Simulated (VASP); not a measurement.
# HfO2 (P1) in VASP: single point with LDA

Aim: the single point of HfO2 with LDA.

Everything below comes from runs of VASP 6.6.1. Logs are shortened: lines on timing, memory, paths and dates and some standing lists are left out, and cuts for length are marked.

## (1) The cell of the first run

The typed cell holds 6 atoms: a = 4.728 Å, b = 4.674 Å, c = 3.299 Å, α = 87.82°, β = 91.16°, γ = 91.02°.

## (2) Single point, LDA (atoms moved at random and the cell strained at random)

The input, INCAR:

```
PREC = Accurate
ENCUT = 600
EDIFF = 1E-6
ISMEAR = 0
SIGMA = 0.05
LREAL = False
LASPH = True
NELM = 120
ALGO = Normal
ISIF = 2
LWAVE = False
LCHARG = False
NBANDS = 31
GGA_COMPAT = False
```

The input, KPOINTS:

```
regular mesh
0
Gamma
  6 6 8
```

The input, POSCAR:

```
HfO2
1.0
    4.7276223579     -0.0413473375     -0.0485659925
   -0.0413473375      4.6729780605      0.0912680280
   -0.0323085703      0.0607161379      3.2986525120
Hf O
2 4
Direct
   -0.0016606700     -0.0012292497     -0.0117647762
    0.5059267052      0.5102496453      0.4912808024
    0.1923848315      0.8002598559      0.5005077794
    0.3036109606      0.2992058943      0.0161475710
    0.7022426318      0.6960210191      0.0102061978
    0.7974955409      0.1954928352      0.4936224255
```

Potentials or basis: VASP PAW LDA potentials, release 64 (Hf_pv, O).

Launch:

```sh
cat potpaw_LDA.64/Hf_pv/POTCAR potpaw_LDA.64/O/POTCAR > POTCAR
mpirun -np 1 vasp_std > vasp.out
```

OUTCAR:

```text
PREC = Accurate
   ENCUT = 600
   EDIFF = 1E-6
   ISMEAR = 0
   LREAL = False
   LASPH = True
   NELM = 120
   ISIF = 2

 ion  position               nearest neighbor table
   1  0.998  0.999  0.988-   5 1.97   4 2.00   6 2.07   3 2.10   3 2.12   6 2.18   2 3.61   2 3.64
                             2 3.67   2 3.68   2 3.72   2 3.76   2 3.78   2 3.81
   2  0.506  0.510  0.491-   5 2.02   3 2.03   6 2.03   4 2.09   5 2.14   4 2.19   1 3.61   1 3.64
                             1 3.67   1 3.68   1 3.72   1 3.76   1 3.78   1 3.81
   3  0.192  0.800  0.501-   2 2.03   1 2.10   1 2.12
   4  0.304  0.299  0.016-   1 2.00   2 2.09   2 2.19
   5  0.702  0.696  0.010-   1 1.97   2 2.02   2 2.14
   6  0.797  0.195  0.494-   2 2.03   1 2.07   1 2.18

  LATTYP: Found a triclinic cell.
 ALAT       =     4.6740521402
 B/A-ratio  =     1.2019250887
 C/A-ratio  =     1.0115532436
 COS(alpha) =     0.0029240329
 COS(beta)  =     0.0177890129
 COS(gamma) =     0.8096770787

  Lattice vectors:

 A1 = (  -0.0413473375,   4.6729780605,   0.0912680280)
 A2 = (  -0.0090387672,   4.6122619226,  -3.2073844840)
 A3 = (  -4.7276223579,   0.0413473375,   0.0485659925)

Analysis of symmetry for initial positions (statically):
=====================================================================
 Subroutine PRICEL returns:
 Original cell was already a primitive cell.

 Routine SETGRP: Setting up the symmetry group for a
 triclinic supercell.

 Subroutine GETGRP returns: Found  1 space group operations
 (whereof  1 operations were pure point group operations)
 out of a pool of  2 trial point group operations.

The static configuration has the point symmetry C_1 .

Analysis of symmetry for dynamics (positions and initial velocities):
=====================================================================
 Subroutine PRICEL returns:
 Original cell was already a primitive cell.

 Routine SETGRP: Setting up the symmetry group for a
 triclinic supercell.

 Subroutine GETGRP returns: Found  1 space group operations
 (whereof  1 operations were pure point group operations)
 out of a pool of  2 trial point group operations.

The dynamic configuration has the point symmetry C_1 .

 Subroutine INISYM returns: Found  1 space group operations
 (whereof  1 operations are pure point group operations),
 and found     1 'primitive' translations

----------------------------------------------------------------------------------------

                                     Primitive cell

  volume of cell :      72.8352

  direct lattice vectors                    reciprocal lattice vectors
     4.727622358 -0.041347337 -0.048565993     0.211559781  0.001832106  0.002038395
    -0.041347337  4.672978061  0.091268028     0.001832106  0.214089121 -0.003922654
    -0.032308570  0.060716138  3.298652512     0.003064099 -0.005896503  0.303292634

  length of vectors
     4.728052603  4.674052140  3.299369438     0.211577533  0.214132892  0.303365422

  position of ions in fractional coordinates (direct lattice)
     0.998339330  0.998770750  0.988235224
     0.505926705  0.510249645  0.491280802
     0.192384832  0.800259856  0.500507779
     0.303610961  0.299205894  0.016147571
     0.702242632  0.696021019  0.010206198
     0.797495541  0.195492835  0.493622425

  ion indices of the primitive-cell ions
   primitive index   ion index
                 1           1
                 2           2
                 3           3
                 4           4
                 5           5
                 6           6

----------------------------------------------------------------------------------------

 KPOINTS: regular mesh

Automatic generation of k-mesh.
 Grid dimensions read from file:
 generate k-points for:    6    6    8

 Generating k-lattice:

  Cartesian coordinates                     Fractional coordinates (reciprocal lattice)
     0.035259963  0.000305351  0.000339732     0.166666667  0.000000000  0.000000000
     0.000305351  0.035681520 -0.000653776     0.000000000  0.166666667 -0.000000000
     0.000383012 -0.000737063  0.037911579    -0.000000000  0.000000000  0.125000000

  Length of vectors
     0.035262922  0.035688815  0.037920678

  Shift w.r.t. Gamma in fractional coordinates (k-lattice)
     0.000000000  0.000000000  0.000000000

 Subroutine IBZKPT returns following result:
 ===========================================

 Found    148 irreducible k-points:

 Following reciprocal coordinates:
            Coordinates               Weight
  0.000000  0.000000  0.000000      1.000000
  0.166667 -0.000000  0.000000      2.000000
  0.333333  0.000000  0.000000      2.000000
  0.500000  0.000000 -0.000000      1.000000
  0.000000  0.166667 -0.000000      2.000000
  0.166667  0.166667  0.000000      2.000000
[... 16 lines left out ...]
  0.333333  0.000000  0.125000      2.000000
  0.500000 -0.000000  0.125000      2.000000
 [... further k-points ...]
   k-points           NKPTS =    148   k-points in BZ     NKDIM =    148   number of bands    NBANDS=     31
   number of dos      NEDOS =    301   number of ions     NIONS =      6
   total plane-waves  NPLWV =  44800
   dimension x,y,z NGX =    40 NGY =   40 NGZ =   28
   dimension x,y,z NGXF=    80 NGYF=   80 NGZF=   56
   ions per type =               2   4
   NGX,Y,Z   is equivalent  to a cutoff of  14.06, 14.23, 14.11 a.u.
   NGXF,Y,Z  is equivalent  to a cutoff of  28.13, 28.45, 28.22 a.u.
 SYSTEM =  unknown system
   PREC   = accura    normal or accurate (medium, high low for compatibility)
   ISTART =      0    job   : 0-new  1-cont  2-samecut
   ICHARG =      2    charge: 1-file 2-atom 10-const
   ISPIN  =      1    spin polarized calculation?
   LNONCOLLINEAR =      F non collinear calculations
   LSORBIT =      F    spin-orbit coupling
   LASPH  =      T    aspherical Exc in radial PAW
   ENCUT  =  600.0 eV  44.10 Ry    6.64 a.u.   9.44  9.34  6.59*2*pi/ulx,y,z
   NELM   =    120;   NELMIN=  2; NELMDL= -5     # of ELM steps
   EDIFF  = 0.1E-05   stopping-criterion for ELM
   LREAL  =      F    real-space projection
   EDIFFG = 0.1E-04   stopping-criterion for IOM
   NSW    =      0    number of steps for IOM
   IBRION =     -1    ionic relax: 0-MD 1-quasi-New 2-CG
   NFREE  =      0    steps in history (QN), initial steepest desc. (CG)
   ISIF   =      2    stress and relaxation
   ISYM   =      2    0-nonsym 1-usesym 2-fastsym
   POTIM  = 0.5000    time-step for ionic-motion
   TEBEG  =    0.0;   TEEND  =   0.0 temperature during run
   PSTRESS=    0.0 pullay stress
   NELECT =      44.0000    total number of electrons
   NUPDOWN=      -1.0000    fix difference up-down
   EMIN   =  10.00;   EMAX   =-10.00  energy-range for DOS
   EFERMI =   0.00;   METHOD = LEGACY
   ISMEAR =     0;   SIGMA  =   0.05  broadening in eV -4-tet -1-fermi 0-gaus
   EFERMI_NEDOS =   21; number of points for ismear=-14 and -15
   IALGO  =     38    algorithm
   IMIX   =      4    mixing-type and parameters
     AMIX     =   0.40;   BMIX     =  1.00
     AMIX_MAG =   1.60;   BMIX_MAG =  1.00
  volume/ion in A,a.u.               =      12.14        81.92
  Fermi-wavevector in a.u.,A,eV,Ry     =   1.383923  2.615236 26.058475  1.915244
  Thomas-Fermi vector in A             =   2.508476
   LORBIT       =      0    0 simple, 1 ext, 2 COOP (PROOUT), +10 PAW based schemes
   GGA     = CA    functional components
   LHFCALC =     F    Hartree Fock is set to
   AEXX    =    0.0000 exact exchange contribution
   IVDW    =     0    specifies the selected vdW correction
   LEPSILON=     F    determine dielectric tensor
   LRPA    =     F    only Hartree local field effects (RPA)
 non-spin polarized calculation
 Gauss-broadening in eV      SIGMA  =   0.05
  energy-cutoff  :      600.00
  volume of cell :       72.84
 maximum number of plane-waves:      2450
 NGX is ok and might be reduce to    40
   NGX = 19   NGY = 19   NGZ = 13

 number of electron      44.0000001 magnetization

 Free energy of the ion-electron system (eV)
  ---------------------------------------------------
  ext. energy  EPLUGINS =         0.00000000
  ---------------------------------------------------
  free energy    TOTEN  =       -65.70600278 eV

  energy without entropy =      -65.70600278  energy(sigma->0) =      -65.70600278

 E-fermi :   2.7069     XC(G=0): -11.6112

 val. band max:        2.3942755673   @ k =   0.0000   0.0000   0.0000
 cond. band min:       6.0804871000   @ k =   0.0000   0.0000   0.0000
 fundamental gap:      3.6862115327
 Fermi energy:         2.7069224300

 k-point     1 :       0.0000    0.0000    0.0000
  band No.  band energies     occupation
      1     -26.9669      2.00000
      2     -26.8746      2.00000
      3     -26.5902      2.00000
      4     -26.5588      2.00000
      5     -26.5449      2.00000
      6     -26.3656      2.00000
[... 23 lines left out ...]
     30      11.0861      0.00000
     31      12.1935      0.00000

 k-point     2 :       0.1667   -0.0000    0.0000
  band No.  band energies     occupation
      1     -26.9470      2.00000
      2     -26.8577      2.00000
      3     -26.6149      2.00000
      4     -26.5777      2.00000
      5     -26.5437      2.00000
      6     -26.3680      2.00000
[... 23 lines left out ...]
     30      11.1438      0.00000
     31      12.4076      0.00000

 k-point     3 :       0.3333    0.0000    0.0000
  band No.  band energies     occupation
      1     -26.8947      2.00000
      2     -26.8133      2.00000
      3     -26.6768      2.00000
      4     -26.6283      2.00000
      5     -26.5390      2.00000
      6     -26.3728      2.00000
[... 703 lines left out ...]
     30      11.2658      0.00000
     31      12.1919      0.00000

 k-point    24 :       0.5000   -0.0000    0.1250
  band No.  band energies     occupation
      1     -26.8409      2.00000
      2     -26.7832      2.00000
      3     -26.7448      2.00000
      4     -26.6502      2.00000
      5     -26.5814      2.00000
      6     -26.4427      2.00000
[... 23 lines left out ...]
     30      10.7318      0.00000
     31      12.2973      0.00000

 [... further k-points ...]

------------------------ aborting loop because EDIFF is reached ----------------------------------------

  FORCE on cell =-STRESS in cart. coord.  units (eV):
  Direction    XX          YY          ZZ          XY          YZ          ZX
  --------------------------------------------------------------------------------------
  -------------------------------------------------------------------------------------
  Total        1.2465351      1.5895561     -6.5719233      2.2385172     -2.4197044      0.9835092
  in kB       27.4204171     34.9659548   -144.5646203     49.2413520    -53.2269836     21.6345554
  external PRESSURE =     -27.3927495 kB  Pullay stress =       0.0000000 kB

 VOLUME and BASIS-vectors are now :
 -----------------------------------------------------------------------------
  energy-cutoff  :      600.00
  volume of cell :       72.84
      direct lattice vectors                 reciprocal lattice vectors
     4.727622358 -0.041347337 -0.048565993     0.211559781  0.001832106  0.002038395
    -0.041347337  4.672978061  0.091268028     0.001832106  0.214089121 -0.003922654
    -0.032308570  0.060716138  3.298652512     0.003064099 -0.005896503  0.303292634

 POSITION                                       TOTAL-FORCE (eV/Angst)
 -----------------------------------------------------------------------------------
      4.64655      4.68596      3.30252         0.589718      0.778591     -0.002766
      2.35486      2.39330      1.64256        -0.548475     -0.839497      0.439405
      0.86026      3.76203      1.71470        -0.312084      0.339645      0.334496
      1.42246      1.38661      0.06583         0.778333      0.945048     -0.223772
      3.29083      3.22407      0.06309        -0.970509     -0.776984     -0.489028
      3.74623      0.91053      1.60740         0.463016     -0.446803     -0.058336
 -----------------------------------------------------------------------------------
    total drift:                               -0.000572      0.000881      0.000568

  FREE ENERGIE OF THE ION-ELECTRON SYSTEM (eV)
  ---------------------------------------------------
  free  energy   TOTEN  =       -65.7060027802 eV

  energy  without entropy=      -65.7060027802  energy(sigma->0) =      -65.70600278
```

Wall time 7.4 min (1 thread of Oxide Virtual Turin-like, shared host); peak memory 0.38 GiB.

What came out:

```
Free energy            : -65.7060 eV
Pressure               : -2.7 GPa
Largest force          : 1.336 eV/Å
Band gap on the k mesh : 3.69 eV
```

Forces in eV/Å, atoms in the order of the input:
```
Hf   0.590  0.779 -0.003
Hf  -0.548 -0.839  0.439
O   -0.312  0.340  0.334
O    0.778  0.945 -0.224
O   -0.971 -0.777 -0.489
O    0.463 -0.447 -0.058
```

Stress tensor (GPa, compression positive):
```
  2.74   4.92   2.16
  4.92   3.50  -5.32
  2.16  -5.32 -14.46
```

Levels at points of the mesh, in eV from the valence-band top:
```csv
k point,band 19,band 20,band 21,band 22,band 23,band 24,band 25,band 26
"(0.00, 0.00, 0.00)",-0.90,-0.49,-0.41,0.00,3.69,3.73,5.12,5.30
"(0.50, 0.00, 0.00)",-1.81,-1.64,-0.76,-0.55,4.26,4.38,5.87,6.27
"(0.00, 0.50, 0.00)",-1.84,-1.64,-0.88,-0.54,4.30,4.39,5.92,6.25
"(0.50, 0.50, 0.00)",-1.42,-1.26,-0.74,-0.70,4.02,4.06,5.37,5.51
"(0.00, 0.00, 0.50)",-1.81,-1.78,-0.96,-0.86,5.37,5.54,5.62,5.88
"(0.50, 0.00, 0.50)",-1.78,-1.61,-1.03,-0.91,4.04,4.14,5.75,5.91
"(0.00, 0.50, 0.50)",-1.69,-1.62,-1.05,-0.82,4.00,4.27,5.78,5.95
"(0.50, 0.50, 0.50)",-1.42,-1.06,-0.50,-0.44,4.87,5.29,5.65,5.84
```

Caveat: the cell differs from its parent crystal (atoms moved at random and the cell strained at random); the stress differs along the axes, from -14 to 3 GPa; spin-orbit coupling is left out, which moves the levels of the heavy elements; forces of over 1 eV/Å act on the atoms, so gaps and moduli don't describe the material at rest.
